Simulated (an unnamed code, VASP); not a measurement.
## One calculation of Au, two programs

File POSCAR:

```
Au
1.0
    0.0000000000      2.0148175000      1.9841350000
    2.0148175000      0.0000000000      1.9841350000
    2.0148175000      2.0148175000      0.0000000000
Au
1
Direct
    0.0000000000      0.0000000000      0.0000000000
```

INCAR.step1

```
PREC = Accurate ; ENCUT = 520
ISMEAR = 0 ; SIGMA = 0.15
LREAL = False ; LASPH = True
NELM = 100 ; NBANDS = 12
GGA = PE ; ALGO = Normal
EDIFF = 1E-4 ; LWAVE = True
LCHARG = False
```

File INCAR.step2:

```
PREC = Accurate ; ENCUT = 520
EDIFF = 1E-6 ; ISMEAR = 0
SIGMA = 0.15 ; LREAL = False
LASPH = True ; NELM = 100
ALGO = Normal ; ISIF = 2
LWAVE = False ; LCHARG = False
METAGGA = R2SCAN ; LMIXTAU = True
NBANDS = 12 ; ISTART = 1
```

File KPOINTS:

```
Automatic mesh
0
Gamma
  20 20 20
```

Input for the unnamed code:

```yaml
crystal:
  lattice:
    - [0.0, 2.0148175, 1.984135]
    - [2.0148175, 0.0, 1.984135]
    - [2.0148175, 2.0148175, 0.0]
  atoms:
    - { symbol: Au, position: [0.0, 0.0, 0.0] }
basis:
  ecutwfc: 500
kpoints:
  mp_grid: { grid: [20, 20, 20] }
hamiltonian:
  xc: r2scan
scf:
  occupations: { method: gaussian, width: 0.15 }
output:
  forces: true
  stress: true
  eigenvalues: true
```

Change from the starting cell: strain -0.015 along x and y, -0.030 along z, atoms carried along.

Alike in both runs: task single point; functional r2SCAN; k mesh 20 × 20 × 20; occupations gaussian, width 0.15 eV; no spin polarisation.

|  | VASP | unnamed code |
| --- | --- | --- |
| version | VASP 6.6.1 | unnamed code |
| potentials or method | VASP PAW PBE potentials, release 64 (Au) | scalar-relativistic, plane waves, PAW |
| plane-wave cutoff (eV) | 520 | 500 |
| valence electrons in the cell | 11 | 19 |

|  | VASP | unnamed code | unnamed code less VASP |
| --- | --- | --- | --- |
| gap on the k mesh at the Fermi level (eV) | none | none | - |
| pressure (GPa) | 17.4 | 16.9 | -0.53 |
| traceless stress, the component that is largest in VASP (GPa) | 0.44 | 0.43 | -0.010 |

VASP's potentials were made for PBE, not for r2SCAN. A gap of «none» marks a metal or a gap that the smearing closes. VASP's potentials hold 11 valence electrons a cell and the unnamed code's 19, so a difference there can come from the potentials and not from the codes.

Spin-orbit coupling is off throughout.

Time and hardware:

|  | unnamed code | VASP |
| --- | --- | --- |
| wall time | 28 s | not given |
| run on | 1 thread | 1 core |
| processor | Intel Xeon at 2.5 GHz (Skylake/Cascade Lake) | Intel Xeon 8259CL |
| launch command | `dft run input.yaml --threads 1 --pin off --max-ram 2560MiB --backend cpu --events-out ev --progress --plain --runs-dir out` | `mpirun -np 1 vasp_std > vasp.out` |

Each time is that of a single run on a host shared with other jobs, which can slow it. A time includes anything else that the run computed. The unnamed code was a development build. These times show the scale of the cost.
